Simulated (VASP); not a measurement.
**CrSiS: single point with PBE**

Crystal: CrSiS.

```xyz
3
Lattice="2.9893 0.0000 0.0000 -1.4946 2.5888 0.0000 0.0000 0.0000 5.1656" Properties=species:S:1:pos:R:3 pbc="T T T"
Cr    0.0000    1.7259    0.0749
Si    0.0000    0.0000    3.5270
S     1.4946    0.8629    1.5637
```

The cell was generated, and may not be a known phase.

| Item | Value |
| --- | --- |
| Program | VASP 6.6.1 |
| Task | single point |
| Functional | PBE |
| Potentials or basis | VASP PAW PBE potentials, release 64 (Cr_pv, Si, S) |
| Cutoff | 500 eV |
| k mesh | 6 × 6 × 4 |
| Occupations | gaussian, width 0.1 eV |
| Spin | collinear spin, ferromagnetic start |
| Starting moments | [3.0, 0.0, 0.0] μB |

* Pressure: -0.1 GPa
* Largest force: 0.038 eV/Å
* Band gap on the k mesh: zero (filled and empty bands overlap)
* Net moment: 0.00 μB per cell
* Valence electrons inside the program's atomic spheres: Cr 11.03; Si 1.58; S 3.67

Forces in eV/Å, atoms in the order of the input:
```
Cr   0.000  0.000 -0.025
Si   0.000  0.000  0.038
S    0.000  0.000 -0.013
```

Stress tensor (GPa, compression positive):
```
 0.04  0.00  0.00
 0.00  0.04  0.00
 0.00  0.00 -0.51
```

Levels at points of the mesh, in eV from the Fermi level:
Spin up:
```tsv
k point	band 9	band 10	band 11	band 12	band 13	band 14
(0.00, 0.00, 0.00)	-0.99	-0.27	-0.27	1.60	1.60	3.77
(0.50, 0.00, 0.00)	-3.09	-2.44	-0.16	-0.06	0.97	1.76
(0.00, 0.00, 0.50)	-2.31	-0.33	-0.33	1.44	1.44	2.35
(0.50, 0.00, 0.50)	-3.29	-1.76	0.94	1.04	1.36	1.67
```
Spin down:
```
           k point  band 8  band 9  band 10  band 11  band 12  band 13  band 14  band 15
(0.00, 0.00, 0.00)   -2.35   -0.99    -0.27    -0.27     1.60     1.60     3.77     6.49
(0.50, 0.00, 0.00)   -3.47   -3.09    -2.44    -0.16    -0.06     0.97     1.76     2.83
(0.00, 0.00, 0.50)   -2.31   -2.31    -0.33    -0.33     1.44     1.44     2.35     7.42
(0.50, 0.00, 0.50)   -3.31   -3.29    -1.76     0.94     1.04     1.36     1.67     3.72
```

It took 43 s on 1 thread of Intel(R) Xeon(R) Processor (Emerald Rapids), with other jobs on the host, peak memory 0.19 GiB.

Caveat: the k points lie up to 0.40 Å⁻¹ apart, too coarse for converged energies and pressures of a metal; the moments typed at the start vanished in this run. With open d or f shells a metallic result of PBE can be an artefact of self-interaction; +U or a hybrid may open a gap.
